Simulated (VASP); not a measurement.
# TeW (Fd-3m) in VASP: relaxation of cell and atoms with PBE

Aim: the relaxation of cell and atoms of TeW with PBE.

Program: VASP 6.6.1. These are calculated values, not measurements. Logs are shortened: lines on timing, memory, paths and dates and some standing lists are left out, and cuts for length are marked.

## 1. The cell of the first run

The structure is cubic, space group Fd-3m (No. 227). Conventional cell: a = 7.895 Å, b = 7.895 Å, c = 7.895 Å, α = 90.00°, β = 90.00°, γ = 90.00°. Within 4.5 Å of Te (site symmetry -43m) lie 4 Te at 3.42 Å and 10 W at 3.42 to 3.95 Å. Within 4.5 Å of W (site symmetry -43m) lie 10 Te at 3.42 to 3.95 Å and 4 W at 3.42 Å.

The cell was generated, and may not be a known phase.

## 2. Relaxation of cell and atoms, PBE

Input file INCAR:

```
ALGO     = Normal         # electronic algorithm
EDIFF    = 1E-7           # SCF threshold, eV
EDIFFG   = -0.08          # ionic threshold
ENCUT    = 500            # plane-wave cutoff, eV
GGA      = PE             # functional
GGA_COMPAT= F            
IBRION   = 2              # ionic algorithm
ISIF     = 3              # what is computed and relaxed
ISMEAR   = 0              # smearing method
LASPH    = T              # aspherical terms in the spheres
LCHARG   = F              # write CHGCAR
LREAL    = F              # projectors in reciprocal space
LWAVE    = F              # write WAVECAR
NELM     = 120            # most SCF steps
NELMIN   = 4            
NSW      = 36             # ionic steps
PREC     = Accurate       # precision mode
SIGMA    = 0.2            # smearing width, eV
```

Input file KPOINTS:

```
k-points
0
Gamma
  4 4 4
```

Input file POSCAR:

```
TeW
1.0
    0.0000000000      3.9475832400      3.9475832400
    3.9475832400      0.0000000000      3.9475832400
    3.9475832400      3.9475832400      0.0000000000
Te W
2 2
Direct
    0.7500000000      0.7500000000      0.7500000000
    0.5000000000      0.5000000000      0.5000000000
    0.0000000000      0.0000000000      0.0000000000
    0.2500000000      0.2500000000      0.2500000000
```

Potentials or basis: VASP PAW PBE potentials, release 64 (Te, W_sv).

Launch:

```
cat potpaw_PBE.64/Te/POTCAR potpaw_PBE.64/W_sv/POTCAR > POTCAR
mpirun -np 1 vasp_std > vasp.out
```

OUTCAR:

```text
EDIFF = 1E-7
   EDIFFG = -0.08
   ENCUT = 500
   GGA = PE
   IBRION = 2
   ISIF = 3
   ISMEAR = 0
   LASPH = T
   LREAL = F
   NELM = 120
   NELMIN = 4
   NSW = 36
   PREC = Accurate

 ion  position               nearest neighbor table
   1  0.750  0.750  0.750-   2 3.42   2 3.42   2 3.42   2 3.42   3 3.42   3 3.42   3 3.42   3 3.42

   2  0.500  0.500  0.500-   4 3.42   4 3.42   4 3.42   1 3.42   4 3.42   1 3.42   1 3.42   1 3.42

   3  0.000  0.000  0.000-   1 3.42   1 3.42   1 3.42   1 3.42   4 3.42   4 3.42   4 3.42   4 3.42

   4  0.250  0.250  0.250-   3 3.42   3 3.42   3 3.42   2 3.42   3 3.42   2 3.42   2 3.42   2 3.42

  LATTYP: Found a face centered cubic cell.
 ALAT       =     7.8951664800

  Lattice vectors:

 A1 = (   0.0000000000,   3.9475832400,   3.9475832400)
 A2 = (   3.9475832400,   0.0000000000,   3.9475832400)
 A3 = (   3.9475832400,   3.9475832400,   0.0000000000)

Analysis of symmetry for initial positions (statically):
=====================================================================
 Subroutine PRICEL returns:
 Original cell was already a primitive cell.

 Routine SETGRP: Setting up the symmetry group for a
 face centered cubic supercell.

 Subroutine GETGRP returns: Found 48 space group operations
 (whereof 24 operations were pure point group operations)
 out of a pool of 48 trial point group operations.

The static configuration has the point symmetry T_d .
 The point group associated with its full space group is O_h .

Analysis of symmetry for dynamics (positions and initial velocities):
=====================================================================
 Subroutine PRICEL returns:
 Original cell was already a primitive cell.

 Routine SETGRP: Setting up the symmetry group for a
 face centered cubic supercell.

 Subroutine GETGRP returns: Found 48 space group operations
 (whereof 24 operations were pure point group operations)
 out of a pool of 48 trial point group operations.

The dynamic configuration has the point symmetry T_d .
 The point group associated with its full space group is O_h .

 Subroutine INISYM returns: Found 48 space group operations
 (whereof 24 operations are pure point group operations),
 and found     1 'primitive' translations

----------------------------------------------------------------------------------------

                                     Primitive cell

  volume of cell :     123.0336

  direct lattice vectors                    reciprocal lattice vectors
     0.000000000  3.947583240  3.947583240    -0.126659774  0.126659774  0.126659774
     3.947583240  0.000000000  3.947583240     0.126659774 -0.126659774  0.126659774
     3.947583240  3.947583240  0.000000000     0.126659774  0.126659774 -0.126659774

  length of vectors
     5.582725757  5.582725757  5.582725757     0.219381163  0.219381163  0.219381163

  position of ions in fractional coordinates (direct lattice)
     0.750000000  0.750000000  0.750000000
     0.500000000  0.500000000  0.500000000
     0.000000000  0.000000000  0.000000000
     0.250000000  0.250000000  0.250000000

  ion indices of the primitive-cell ions
   primitive index   ion index
                 1           1
                 2           2
                 3           3
                 4           4

----------------------------------------------------------------------------------------

 KPOINTS: k-points

Automatic generation of k-mesh.
 Grid dimensions read from file:
 generate k-points for:    4    4    4

 Generating k-lattice:

  Cartesian coordinates                     Fractional coordinates (reciprocal lattice)
    -0.031664943  0.031664943  0.031664943     0.250000000  0.000000000  0.000000000
     0.031664943 -0.031664943  0.031664943     0.000000000  0.250000000  0.000000000
     0.031664943  0.031664943 -0.031664943     0.000000000  0.000000000  0.250000000

  Length of vectors
     0.054845291  0.054845291  0.054845291

  Shift w.r.t. Gamma in fractional coordinates (k-lattice)
     0.000000000  0.000000000  0.000000000

 Subroutine IBZKPT returns following result:
 ===========================================

 Found      8 irreducible k-points:

 Following reciprocal coordinates:
            Coordinates               Weight
  0.000000  0.000000  0.000000      1.000000
  0.250000  0.000000  0.000000      8.000000
  0.500000  0.000000  0.000000      4.000000
  0.250000  0.250000  0.000000      6.000000
  0.500000  0.250000  0.000000     24.000000
 -0.250000  0.250000  0.000000     12.000000
  0.500000  0.500000  0.000000      3.000000
 -0.250000  0.500000  0.250000      6.000000
   k-points           NKPTS =      8   k-points in BZ     NKDIM =      8   number of bands    NBANDS=     24
   number of dos      NEDOS =    301   number of ions     NIONS =      4
   total plane-waves  NPLWV =  74088
   dimension x,y,z NGX =    42 NGY =   42 NGZ =   42
   dimension x,y,z NGXF=    84 NGYF=   84 NGZF=   84
   ions per type =               2   2
   NGX,Y,Z   is equivalent  to a cutoff of  12.51, 12.51, 12.51 a.u.
   NGXF,Y,Z  is equivalent  to a cutoff of  25.01, 25.01, 25.01 a.u.
 SYSTEM =  unknown system
   PREC   = accura    normal or accurate (medium, high low for compatibility)
   ISTART =      0    job   : 0-new  1-cont  2-samecut
   ICHARG =      2    charge: 1-file 2-atom 10-const
   ISPIN  =      1    spin polarized calculation?
   LNONCOLLINEAR =      F non collinear calculations
   LSORBIT =      F    spin-orbit coupling
   LASPH  =      T    aspherical Exc in radial PAW
   ENCUT  =  500.0 eV  36.75 Ry    6.06 a.u.  10.18 10.18 10.18*2*pi/ulx,y,z
   NELM   =    120;   NELMIN=  4; NELMDL= -5     # of ELM steps
   EDIFF  = 0.1E-06   stopping-criterion for ELM
   LREAL  =      F    real-space projection
   EDIFFG = -.8E-01   stopping-criterion for IOM
   NSW    =     36    number of steps for IOM
   IBRION =      2    ionic relax: 0-MD 1-quasi-New 2-CG
   NFREE  =      1    steps in history (QN), initial steepest desc. (CG)
   ISIF   =      3    stress and relaxation
   ISYM   =      2    0-nonsym 1-usesym 2-fastsym
   POTIM  = 0.5000    time-step for ionic-motion
   TEBEG  =    0.0;   TEEND  =   0.0 temperature during run
   PSTRESS=    0.0 pullay stress
   NELECT =      40.0000    total number of electrons
   NUPDOWN=      -1.0000    fix difference up-down
   EMIN   =  10.00;   EMAX   =-10.00  energy-range for DOS
   EFERMI =   0.00;   METHOD = LEGACY
   ISMEAR =     0;   SIGMA  =   0.20  broadening in eV -4-tet -1-fermi 0-gaus
   EFERMI_NEDOS =   21; number of points for ismear=-14 and -15
   IALGO  =     38    algorithm
   IMIX   =      4    mixing-type and parameters
     AMIX     =   0.40;   BMIX     =  1.00
     AMIX_MAG =   1.60;   BMIX_MAG =  1.00
  volume/ion in A,a.u.               =      30.76       207.57
  Fermi-wavevector in a.u.,A,eV,Ry     =   1.125694  2.127252 17.241114  1.267186
  Thomas-Fermi vector in A             =   2.262372
   LORBIT       =      0    0 simple, 1 ext, 2 COOP (PROOUT), +10 PAW based schemes
   GGA     = PE    functional components
   LHFCALC =     F    Hartree Fock is set to
   AEXX    =    0.0000 exact exchange contribution
   IVDW    =     0    specifies the selected vdW correction
   LEPSILON=     F    determine dielectric tensor
   LRPA    =     F    only Hartree local field effects (RPA)
 conjugate gradient relaxation of ions
 non-spin polarized calculation
 Gauss-broadening in eV      SIGMA  =   0.20
  energy-cutoff  :      500.00
  volume of cell :      123.03
 maximum number of plane-waves:      3142
 NGX is ok and might be reduce to    42

--------------------------------------- Ionic step        1  -------------------------------------------

 number of electron      39.9999996 magnetization

 Free energy of the ion-electron system (eV)
  ---------------------------------------------------
  ext. energy  EPLUGINS =         0.00000000
  ---------------------------------------------------
  free energy    TOTEN  =       -22.72954933 eV

  energy without entropy =      -22.54259205  energy(sigma->0) =      -22.63607069

 E-fermi :   5.5983     XC(G=0):  -9.9801

 val. band max:        5.5914366717   @ k =   0.5000   0.2500   0.0000
 cond. band min:       5.6343776546   @ k =   0.5000   0.2500   0.0000
 fundamental gap:      0.0429409830
 Fermi energy:         5.5982508415

 k-point     1 :       0.0000    0.0000    0.0000
  band No.  band energies     occupation
      1     -69.1952      2.00000
      2     -69.1904      2.00000
      3     -33.2702      2.00000
      4     -33.2702      2.00000
      5     -33.2702      2.00000
      6     -33.2260      2.00000
[... 16 lines left out ...]
     23       6.5535      0.00000
     24       6.5535      0.00000
[... 323 lines left out ...]
 POSITION                                       TOTAL-FORCE (eV/Angst)
 -----------------------------------------------------------------------------------
      5.14596      5.14596      5.14596        -0.000000     -0.000000      0.000000
      3.43064      3.43064      3.43064         0.000000      0.000000     -0.000000
      3.43064      0.00000      3.43064        -0.000000     -0.000000     -0.000000
      1.71532      1.71532      1.71532         0.000000      0.000000      0.000000
 -----------------------------------------------------------------------------------
    total drift:                               -0.000000     -0.000000      0.000000

  FREE ENERGIE OF THE ION-ELECTRON SYSTEM (eV)
  ---------------------------------------------------
  free  energy   TOTEN  =       -27.1178979195 eV

  energy  without entropy=      -27.0133235275  energy(sigma->0) =      -27.06561072

--------------------------------------- Ionic step        5  -------------------------------------------

 number of electron      40.0000002 magnetization

 Free energy of the ion-electron system (eV)
  ---------------------------------------------------
  ext. energy  EPLUGINS =         0.00000000
  ---------------------------------------------------
  free energy    TOTEN  =       -27.11847140 eV

  energy without entropy =      -27.01430249  energy(sigma->0) =      -27.06638694

 E-fermi :  11.3417     XC(G=0): -12.0246

 val. band max:       11.3315633038   @ k =   0.2500   0.2500   0.0000
 cond. band min:      11.3729384780   @ k =   0.5000   0.2500   0.0000
 fundamental gap:      0.0413751742
 Fermi energy:        11.3417313613

 k-point     1 :       0.0000    0.0000    0.0000
  band No.  band energies     occupation
      1     -62.9957      2.00000
      2     -62.9535      2.00000
      3     -27.2678      2.00000
      4     -27.2678      2.00000
      5     -27.2678      2.00000
      6     -27.0527      2.00000
[... 16 lines left out ...]
     23      13.0832      0.00000
     24      13.0832      0.00000
[... 209 lines left out ...]
 POSITION                                       TOTAL-FORCE (eV/Angst)
 -----------------------------------------------------------------------------------
      5.13046      5.13046      5.13046        -0.000000     -0.000000     -0.000000
      3.42030      3.42030      3.42030         0.000000      0.000000      0.000000
      0.00000      0.00000      0.00000        -0.000000     -0.000000      0.000000
      1.71015      1.71015      1.71015        -0.000000      0.000000     -0.000000
 -----------------------------------------------------------------------------------
    total drift:                               -0.000000     -0.000000      0.000000

  FREE ENERGIE OF THE ION-ELECTRON SYSTEM (eV)
  ---------------------------------------------------
  free  energy   TOTEN  =       -27.1184713977 eV

  energy  without entropy=      -27.0143024854  energy(sigma->0) =      -27.06638694

 reached required accuracy - stopping structural energy minimisation
```

Run time: 2.1 min. Hardware: 1 thread of Intel Xeon 8481C, shared host; peak memory 0.28 GiB.

What came out:

```
Free energy                           : -27.1185 eV
Relaxed volume                        : 20.01 Å³/atom
Relaxed cell                          : a = 4.837 Å, b = 4.837 Å, c = 4.837 Å, α = 60.00°, β = 60.00°, γ = 60.00°
Space group after relaxing (to 0.1 Å) : Fd-3m (No. 227)
Energy gained by relaxing             : 1097.2 meV/atom
Ionic steps                           : 5
Pressure after relaxing               : 0.5 GPa
Band gap on the k mesh                : zero (bands 20 and 21 overlap by 1.31 eV)
```

Step by step:
```tsv
step	energy change (eV)	largest force (eV/Å)	pressure (GPa)	volume (Å³)
1	0.0000	0.0000	-21.72	123.03
2	-1.7074	0.0000	61.19	62.72
3	-4.3776	0.0000	-2.49	81.80
4	-4.3883	0.0000	-0.76	80.75
5	-4.3889	0.0000	0.53	80.02
```

Final structure:
```yaml
crystal:
  lattice:
    - [0.00000, 3.42030, 3.42030]
    - [3.42030, 0.00000, 3.42030]
    - [3.42030, 3.42030, 0.00000]
  atoms:
    - { symbol: Te, position: [0.75000, 0.75000, 0.75000] }
    - { symbol: Te, position: [0.50000, 0.50000, 0.50000] }
    - { symbol: W, position: [0.00000, 0.00000, 0.00000] }
    - { symbol: W, position: [0.25000, 0.25000, 0.25000] }
```

Levels at points of the mesh, in eV from the Fermi level:
```tsv
k point	band 16	band 17	band 18	band 19	band 20	band 21	band 22	band 23	band 24
(0.00, 0.00, 0.00)	-4.32	-3.08	-3.08	-1.91	-0.12	-0.12	-0.12	1.74	1.74
(0.50, 0.00, 0.00)	-2.75	-1.46	-1.46	0.12	0.12	0.45	0.68	1.40	1.40
(0.50, 0.50, 0.00)	-1.92	-1.07	-1.07	-1.03	-1.03	-1.02	-1.02	1.63	1.63
```

Caveat: the volume moved by over 15 % at a fixed basis, so the end points are rough; spin-orbit coupling is left out, which moves the levels of the heavy elements.

The gap in the log of VASP goes by the Fermi energy; the results here count the filled bands.